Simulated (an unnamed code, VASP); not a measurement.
**CaSe: VASP beside the unnamed code**

```xyz
2
Lattice="0.0000 2.9702 2.9702 2.9702 0.0000 2.9702 2.9702 2.9702 0.0000" Properties=species:S:1:pos:R:3 pbc="T T T"
Ca    0.0000    0.0000    0.0000
Se    2.9702    2.9702    2.9702
```

Alike in both runs: task single point; functional RPBE; k mesh 4 × 4 × 4; occupations gaussian, width 0.1 eV; no spin polarisation.

|  | VASP | unnamed code |
| --- | --- | --- |
| version | VASP 6.6.1 | unnamed code |
| potentials or method | VASP PAW PBE potentials, release 64 (Ca_sv, Se) | scalar-relativistic, plane waves, PAW |
| plane-wave cutoff (eV) | 500 | 420 |
| valence electrons in the cell | 16 | 26 |

```csv
,VASP,unnamed code,unnamed code less VASP
gap on the k mesh at the Fermi level (eV),2.15,2.16,+0.009
least direct gap on the mesh (eV),3.07,3.08,+0.008
pressure (GPa),2.7,2.5,-0.15
```

VASP's potentials were made for PBE, not for RPBE. The functional is the same, so the differences come from potentials, cutoffs and numerics. VASP's potentials hold 16 valence electrons a cell and the unnamed code's 26, so a difference there can come from the potentials and not from the codes.

The k mesh is coarse, so the values compare programs but aren't converged.

How long it took:

- unnamed code: 2.1 s of wall time on 1 thread (processor not recorded), started by `dft run input.yaml --threads 1 --pin off --max-ram 1331MiB --backend cpu --events-out ev --progress --plain --runs-dir out`.

Each time is that of a single run on a host shared with other jobs, which can slow it. A run may also have computed things that aren't shown. The unnamed code was a development build. These times show the scale of the cost.
